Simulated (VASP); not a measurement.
Here is a VASP 6.6.1 calculation.

POSCAR

```
SrO
1.0
    0.0000000000      2.6086379372      2.6086379372
    2.6086379372      0.0000000000      2.6086379372
    2.6086379372      2.6086379372      0.0000000000
Sr O
1 1
Direct
    0.0000000000      0.0000000000      0.0000000000
    0.5000000000      0.5000000000      0.5000000000
```

INCAR.step1

```
ALGO = Normal
EDIFF = 1E-5
ENCUT = 520
GGA = PE
ISIF = 2
ISMEAR = -1
LASPH = T
LCHARG = F
LREAL = F
LWAVE = T
NBANDS = 15
NELM = 80
PREC = Accurate
SIGMA = 0.05
```

File INCAR.step2:

```
ALGO = Normal
EDIFF = 1E-7
ENCUT = 520
GGA = PE
HFSCREEN = 0.2079
ISIF = 2
ISMEAR = -1
ISTART = 1
LASPH = T
LCHARG = F
LHFCALC = T
LREAL = F
LWAVE = F
NBANDS = 15
NELM = 80
PREC = Accurate
PRECFOCK = Normal
SIGMA = 0.05
```

KPOINTS

```
k-points
0
Gamma
  4 4 4
```

Potentials or basis: VASP PAW PBE potentials, release 64 (Sr_sv, O).

Command:

```bash
$ cat potpaw_PBE.64/Sr_sv/POTCAR potpaw_PBE.64/O/POTCAR > POTCAR
$ cp INCAR.step1 INCAR
$ mpirun -np 1 vasp_std > vasp.out
$ cp INCAR.step2 INCAR
$ mpirun -np 1 vasp_std > vasp.out
```

(1) Predict the pressure.

(2) Estimate the band gap on the k mesh.

## Answers

(1) -2.7 GPa.

(2) 4.75 eV (least direct gap 4.88 eV).

Caveat: the k points lie up to 0.52 Å⁻¹ apart; the PAW data sets were made with another functional, which shifts forces and pressure a little.

The HSE06 single point behind this (2 atoms in its input) took 2.9 min of wall time on one MPI rank of Intel Xeon 6975P-C (Granite Rapids). The host was shared with other jobs.
